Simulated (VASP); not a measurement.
# Ce2TiN3 (Immm) in VASP: relaxation of the atoms with PBE

Aim: the relaxation of the atoms of Ce2TiN3 with PBE.

All numbers are computed with VASP 6.6.1; they aren't measurements. Logs are shortened: lines on timing, memory, paths and dates and some standing lists are left out, and cuts for length are marked.

### 1 The cell of the first run

The structure is orthorhombic, space group Immm (No. 71). The conventional cell has a = 3.435 Å, b = 3.740 Å, c = 12.427 Å, α = 90.00°, β = 90.00°, γ = 90.00°. Within 3.2 Å of Ce (site symmetry mm2) lie 7 N at 2.36 to 2.55 Å and 4 Ti at 3.13 Å. Within 2.5 Å of Ti (site symmetry mmm) lie 4 N at 1.87 to 2.04 Å. N (site symmetry mmm) has 2 Ti at 1.87 Å and 4 Ce at 2.50 Å within 2.6 Å. N (site symmetry mm2) has 1 Ti at 2.04 Å and 5 Ce at 2.36 to 2.55 Å and 2 N at 2.76 Å within 2.8 Å.

### 2 Relaxation of the atoms, PBE

Input file INCAR:

```
SYSTEM = Ce2TiN3
PREC = Accurate
ENCUT = 520
EDIFF = 1E-6
ISMEAR = -1
SIGMA = 0.1
LREAL = .FALSE.
LASPH = .TRUE.
NELM = 100
ALGO = Normal
ISIF = 2
LWAVE = .FALSE.
LCHARG = .FALSE.
GGA = PE
IBRION = 2
NSW = 60
EDIFFG = -0.03
```

Input file KPOINTS:

```
Automatic mesh
0
G
  5 5 5
  0 0 0
```

Input file POSCAR:

```
Ce2TiN3
1.0
   -1.8700633400     -5.1532298800      6.2137481900
   -3.7401276700      0.0000000000      0.0000000000
    1.8700633400     -1.7177432900     -6.2137481900
Ce Ti N
4 2 6
Direct
    0.6766600000      0.6466800000      0.9700200000
    0.1766600000      0.6466800000      0.4700200000
    0.8233400000      0.3533200000      0.5299800000
    0.3233400000      0.3533200000      0.0299800000
    0.0000000000      0.0000000000      0.0000000000
    0.5000000000      0.0000000000      0.5000000000
    0.0000000000      0.5000000000      0.0000000000
    0.5000000000      0.5000000000      0.5000000000
    0.5819000000      0.8362000000      0.2543000000
    0.0819000000      0.8362000000      0.7543000000
    0.9181000000      0.1638000000      0.2457000000
    0.4181000000      0.1638000000      0.7457000000
```

Potentials or basis: VASP PAW PBE potentials, release 64 (Ce, Ti_sv, N).

Launch:

```console
> cat potpaw_PBE.64/Ce/POTCAR potpaw_PBE.64/Ti_sv/POTCAR potpaw_PBE.64/N/POTCAR > POTCAR
> mpirun -np 1 vasp_std > vasp.out
```

OUTCAR:

```text
SYSTEM = Ce2TiN3
   PREC = Accurate
   ENCUT = 520
   EDIFF = 1E-6
   ISMEAR = -1
   LREAL = .FALSE.
   LASPH = .TRUE.
   NELM = 100
   ISIF = 2
   GGA = PE
   IBRION = 2
   NSW = 60
   EDIFFG = -0.03

 ion  position               nearest neighbor table
   1  0.677  0.647  0.970-   9 2.36
   2  0.177  0.647  0.470-  10 2.36
   3  0.823  0.353  0.530-  11 2.36
   4  0.323  0.353  0.030-  12 2.36
   5  0.000  0.000  0.000-   7 1.87   7 1.87  11 2.04  10 2.04
   6  0.500  0.000  0.500-   8 1.87   8 1.87  12 2.04   9 2.04
   7  0.000  0.500  0.000-   5 1.87   5 1.87
   8  0.500  0.500  0.500-   6 1.87   6 1.87
   9  0.582  0.836  0.254-   6 2.04   1 2.36
  10  0.082  0.836  0.754-   5 2.04   2 2.36
  11  0.918  0.164  0.246-   5 2.04   3 2.36
  12  0.418  0.164  0.746-   6 2.04   4 2.36

  LATTYP: Found a base centered monoclinic cell.
 ALAT       =    12.8936121516
 B/A-ratio  =     0.2900760180
 C/A-ratio  =     0.5328974603
 COS(beta)  =    -0.2664487298

  Lattice vectors:

 A1 = (   1.8700643300,   1.7177432900,   6.2137481900)
 A2 = (  -1.8700633400,   1.7177432900,   6.2137481900)
 A3 = (   0.0000000000,  -6.8709731700,   0.0000000000)

Analysis of symmetry for initial positions (statically):
=====================================================================
 Subroutine PRICEL returns following result:

  LATTYP: Found a body centered orthorhombic cell.
 ALAT       =     3.4354865850
 B/A-ratio  =     1.0886747998
 C/A-ratio  =     3.6173904547

  Lattice vectors:

 A1 = (  -1.8700633400,  -1.7177432950,   6.2137481900)
 A2 = (   1.8700643300,   1.7177432900,   6.2137481900)
 A3 = (  -1.8700643300,   1.7177432950,  -6.2137481900)

   2 primitive cells build up your supercell.

 Routine SETGRP: Setting up the symmetry group for a
 base centered monoclinic supercell.

 Subroutine GETGRP returns: Found  4 space group operations
 (whereof  4 operations were pure point group operations)
 out of a pool of  4 trial point group operations.

The static configuration has the point symmetry C_2h.

Analysis of symmetry for dynamics (positions and initial velocities):
=====================================================================
 Subroutine PRICEL returns following result:

  LATTYP: Found a body centered orthorhombic cell.
 ALAT       =     3.4354865850
 B/A-ratio  =     1.0886747998
 C/A-ratio  =     3.6173904547

  Lattice vectors:

 A1 = (  -1.8700633400,  -1.7177432950,   6.2137481900)
 A2 = (   1.8700643300,   1.7177432900,   6.2137481900)
 A3 = (  -1.8700643300,   1.7177432950,  -6.2137481900)

   2 primitive cells build up your supercell.

 Routine SETGRP: Setting up the symmetry group for a
 base centered monoclinic supercell.

 Subroutine GETGRP returns: Found  4 space group operations
 (whereof  4 operations were pure point group operations)
 out of a pool of  4 trial point group operations.

The dynamic configuration has the point symmetry C_2h.

 Subroutine INISYM returns: Found  4 space group operations
 (whereof  4 operations are pure point group operations),
 and found     2 'primitive' translations

----------------------------------------------------------------------------------------

                                     Primitive cell

  volume of cell :      79.8414

  direct lattice vectors                    reciprocal lattice vectors
    -1.870063340 -1.717743295  6.213748190    -0.267370552  0.000000000  0.080466752
     1.870064330  1.717743290  6.213748190     0.000000000  0.291079582  0.080466730
    -1.870064330  1.717743295 -6.213748190    -0.267370552  0.291079582  0.000000021

  length of vectors
     6.712558789  6.712559063  6.712559065     0.279216601  0.301997050  0.395239592

  position of ions in fractional coordinates (direct lattice)
     0.353320000  0.353320000  0.000000000
     0.646680000  0.646680000  1.000000000
     0.000000000  0.000000000  0.000000000
     0.500000000  0.000000000  0.500000000
     0.163800000  0.163800000  1.000000000
     0.836200000  0.836200000  0.000000000

  ion indices of the primitive-cell ions
   primitive index   ion index
                 1           1
                 2           4
                 3           5
                 4           7
                 5           9
                 6          12

----------------------------------------------------------------------------------------

 KPOINTS: Automatic mesh

Automatic generation of k-mesh.
 Grid dimensions read from file:
 generate k-points for:    5    5    5

 Generating k-lattice:

  Cartesian coordinates                     Fractional coordinates (reciprocal lattice)
     0.000000000 -0.029107958  0.008046673     0.200000000  0.000000000  0.000000000
    -0.053474110  0.000000000 -0.016093342    -0.000000000  0.200000000  0.000000000
     0.000000000 -0.029107958 -0.024140019     0.000000000  0.000000000  0.200000000

  Length of vectors
     0.030199705  0.055843318  0.037815523

  Shift w.r.t. Gamma in fractional coordinates (k-lattice)
     0.000000000  0.000000000  0.000000000

 Subroutine IBZKPT returns following result:
 ===========================================

 Found     39 irreducible k-points:

 Following reciprocal coordinates:
            Coordinates               Weight
  0.000000  0.000000  0.000000      1.000000
  0.200000  0.000000 -0.000000      2.000000
  0.400000  0.000000 -0.000000      2.000000
  0.000000  0.200000  0.000000      4.000000
  0.200000  0.200000  0.000000      4.000000
  0.400000  0.200000 -0.000000      4.000000
[... 16 lines left out ...]
 -0.200000  0.200000  0.200000      4.000000
 -0.000000  0.400000  0.200000      4.000000
 [... further k-points ...]
   k-points           NKPTS =     39   k-points in BZ     NKDIM =     39   number of bands    NBANDS=     61
   number of dos      NEDOS =    301   number of ions     NIONS =     12
   total plane-waves  NPLWV =  89600
   dimension x,y,z NGX =    64 NGY =   28 NGZ =   50
   dimension x,y,z NGXF=   128 NGYF=   56 NGZF=  100
   ions per type =               4   2   6
   NGX,Y,Z   is equivalent  to a cutoff of  12.84, 12.45, 12.38 a.u.
   NGXF,Y,Z  is equivalent  to a cutoff of  25.68, 24.89, 24.77 a.u.
 SYSTEM =  Ce2TiN3
   PREC   = accura    normal or accurate (medium, high low for compatibility)
   ISTART =      0    job   : 0-new  1-cont  2-samecut
   ICHARG =      2    charge: 1-file 2-atom 10-const
   ISPIN  =      1    spin polarized calculation?
   LNONCOLLINEAR =      F non collinear calculations
   LSORBIT =      F    spin-orbit coupling
   LASPH  =      T    aspherical Exc in radial PAW
   ENCUT  =  520.0 eV  38.22 Ry    6.18 a.u.  15.41  6.95 12.48*2*pi/ulx,y,z
   NELM   =    100;   NELMIN=  2; NELMDL= -5     # of ELM steps
   EDIFF  = 0.1E-05   stopping-criterion for ELM
   LREAL  =      F    real-space projection
   EDIFFG = -.3E-01   stopping-criterion for IOM
   NSW    =     60    number of steps for IOM
   IBRION =      2    ionic relax: 0-MD 1-quasi-New 2-CG
   NFREE  =      1    steps in history (QN), initial steepest desc. (CG)
   ISIF   =      2    stress and relaxation
   ISYM   =      2    0-nonsym 1-usesym 2-fastsym
   POTIM  = 0.5000    time-step for ionic-motion
   TEBEG  =    0.0;   TEEND  =   0.0 temperature during run
   PSTRESS=    0.0 pullay stress
   NELECT =     102.0000    total number of electrons
   NUPDOWN=      -1.0000    fix difference up-down
   EMIN   =  10.00;   EMAX   =-10.00  energy-range for DOS
   EFERMI =   0.00;   METHOD = LEGACY
   ISMEAR =    -1;   SIGMA  =   0.10  broadening in eV -4-tet -1-fermi 0-gaus
   EFERMI_NEDOS =   21; number of points for ismear=-14 and -15
   IALGO  =     38    algorithm
   IMIX   =      4    mixing-type and parameters
     AMIX     =   0.40;   BMIX     =  1.00
     AMIX_MAG =   1.60;   BMIX_MAG =  1.00
  volume/ion in A,a.u.               =      13.31        89.80
  Fermi-wavevector in a.u.,A,eV,Ry     =   1.409902  2.664328 27.045964  1.987822
  Thomas-Fermi vector in A             =   2.531910
   LORBIT       =      0    0 simple, 1 ext, 2 COOP (PROOUT), +10 PAW based schemes
   GGA     = PE    functional components
   LHFCALC =     F    Hartree Fock is set to
   AEXX    =    0.0000 exact exchange contribution
   IVDW    =     0    specifies the selected vdW correction
   LEPSILON=     F    determine dielectric tensor
   LRPA    =     F    only Hartree local field effects (RPA)
 conjugate gradient relaxation of ions
 non-spin polarized calculation
  energy-cutoff  :      520.00
  volume of cell :      159.68
 maximum number of plane-waves:      4323
 NGX is ok and might be reduce to    64

--------------------------------------- Ionic step        1  -------------------------------------------

 number of electron     102.0000010 magnetization

 Free energy of the ion-electron system (eV)
  ---------------------------------------------------
  ext. energy  EPLUGINS =         0.00000000
  ---------------------------------------------------
  free energy    TOTEN  =      -106.27303528 eV

  energy without entropy =     -105.88570088  energy(sigma->0) =     -106.07936808

------------------------ aborting loop because EDIFF is reached ----------------------------------------

  FORCE on cell =-STRESS in cart. coord.  units (eV):
  Direction    XX          YY          ZZ          XY          YZ          ZX
  --------------------------------------------------------------------------------------
  -------------------------------------------------------------------------------------
  Total       29.0777368      8.8291058     18.3546063      0.0000000      0.0004257      0.0000015
  in kB      291.7513362     88.5867922    184.1608569      0.0000000      0.0042711      0.0000147
  external PRESSURE =     188.1663284 kB  Pullay stress =       0.0000000 kB
[... 123 lines left out ...]
  energy  without entropy=     -105.9363900095  energy(sigma->0) =     -106.12616949

--------------------------------------- Ionic step        4  -------------------------------------------

 number of electron     102.0000010 magnetization

 Free energy of the ion-electron system (eV)
  ---------------------------------------------------
  ext. energy  EPLUGINS =         0.00000000
  ---------------------------------------------------
  free energy    TOTEN  =      -106.31671989 eV

  energy without entropy =     -105.93584277  energy(sigma->0) =     -106.12628133

 E-fermi :   9.6077     XC(G=0): -12.1812

 val. band max:        9.5969545904   @ k =   0.2000   0.0000   0.2000
 cond. band min:       9.6122466358   @ k =   0.4000   0.2000   0.4000
 fundamental gap:      0.0152920454
 Fermi energy:         9.6076954218

 k-point     1 :       0.0000    0.0000    0.0000
  band No.  band energies     occupation
      1     -47.0734      2.00000
      2     -47.0682      2.00000
      3     -24.6920      2.00000
      4     -24.4897      2.00000
      5     -24.4570      2.00000
      6     -24.3920      2.00000
[... 1525 lines left out ...]
     60      10.2276      0.00405
     61      10.2536      0.00313

 [... further k-points ...]
[... 5 lines left out ...]
  --------------------------------------------------------------------------------------
  -------------------------------------------------------------------------------------
  Total       28.6134255      8.9178125     18.0397185      0.0000000      0.0008141      0.0000014
  in kB      287.0926713     89.4768304    181.0014316      0.0000000      0.0081688      0.0000144
  external PRESSURE =     185.8569778 kB  Pullay stress =       0.0000000 kB
[... 27 lines left out ...]
  FREE ENERGIE OF THE ION-ELECTRON SYSTEM (eV)
  ---------------------------------------------------
  free  energy   TOTEN  =      -106.3167198924 eV

  energy  without entropy=     -105.9358427684  energy(sigma->0) =     -106.12628133

 reached required accuracy - stopping structural energy minimisation
```

It took 29 min on 1 thread of AMD EPYC 9R45 (Zen 5), shared host; peak memory 0.48 GiB.

Results:

```
Free energy                  : -106.3167 eV
Energy gained by relaxing    : 3.6 meV/atom
Ionic steps                  : 4
Pressure after relaxing      : 18.6 GPa
Largest force after relaxing : 0.010 eV/Å
Band gap on the k mesh       : zero (bands 51 and 52 overlap by 0.20 eV)
```

Forces on the atoms (eV/Å):
```
Ce   0.000  0.000  0.006
Ce   0.000  0.000  0.006
Ce   0.000  0.000 -0.006
Ce   0.000  0.000 -0.006
Ti   0.000  0.000  0.000
Ti   0.000  0.000  0.000
N    0.000  0.000  0.000
N    0.000  0.000  0.000
N    0.000  0.000  0.010
N    0.000  0.000  0.010
N    0.000  0.000 -0.010
N    0.000  0.000 -0.010
```

The path:
| step | energy change (eV) | largest force (eV/Å) | pressure (GPa) |
| --- | --- | --- | --- |
| 1 | 0.0000 | 0.5257 | 18.82 |
| 2 | -0.0428 | 0.0862 | 18.62 |
| 3 | -0.0429 | 0.0682 | 18.62 |
| 4 | -0.0437 | 0.0102 | 18.59 |

Final structure:
```xyz
12
Lattice="-1.8701 -5.1532 6.2137 -3.7401 0.0000 0.0000 1.8701 -1.7177 -6.2137" Properties=species:S:1:pos:R:3 pbc="T T T"
Ce   -1.8701   -5.1532   -1.8478
Ce   -1.8701   -1.7177   -1.8478
Ce   -1.8701   -5.1532    1.8478
Ce   -1.8701   -1.7177    1.8478
Ti   -1.8701   -5.1532    6.2137
Ti    0.0000   -3.4355    0.0000
N    -3.7401   -5.1532    6.2137
N    -1.8701   -3.4355    0.0000
N    -3.7401   -3.4355    2.0583
N    -1.8701   -1.7177   -4.1554
N    -1.8701   -5.1532    4.1554
N     0.0000   -3.4355   -2.0583
```

Caveat: spin-orbit coupling is left out, which moves the levels of the heavy elements; the run has no spin polarisation; semilocal functionals describe open f shells poorly, which spoils levels, moments and volumes. With open d or f shells a metallic result of PBE can be an artefact of self-interaction; +U or a hybrid may open a gap.
